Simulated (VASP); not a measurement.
A run of VASP 6.6.1 is set up as follows.

INCAR

```
ALGO = Normal
EDIFF = 1E-6
ENCUT = 600
GGA = PE
GGA_COMPAT = False
ISIF = 2
ISMEAR = 0
LASPH = True
LCHARG = False
LREAL = False
LWAVE = False
NBANDS = 16
NELM = 120
PREC = Accurate
SIGMA = 0.2
```

Contents of KPOINTS:

```
k-points
0
Gamma
  5 5 3
```

POSCAR

```
Mg2C3
1.0
    3.7040460614      0.0000000000      0.0000000000
   -1.8520230307      3.2077979859      0.0000000000
    0.0000000000      0.0000000000      6.7752324943
Mg C
2 3
Direct
    0.3333333333      0.6666666667      0.2380099659
    0.6666666667      0.3333333333      0.7619900341
    0.0000000000      0.0000000000      0.8024421899
    0.0000000000      0.0000000000      0.1975578101
    0.0000000000      0.0000000000      0.0000000000
```

Potentials or basis: VASP PAW PBE potentials, release 64 (Mg, C).

The run is started by

```sh
$ cat potpaw_PBE.64/Mg/POTCAR potpaw_PBE.64/C/POTCAR > POTCAR
$ mpirun -np 1 vasp_std > vasp.out
```

(1) Predict the band gap on the k mesh.

(2) What does it give for the pressure?

(3) What does it give for the largest force?

Answers

(1) 0.82 eV (least direct gap 1.25 eV).

(2) 0.1 GPa.

(3) 0.114 eV/Å.

The PBE single point behind this (5 atoms in its input) took 32 s (wall time) on one MPI rank of Intel Xeon 8481C. The host was shared, so the time is rough.
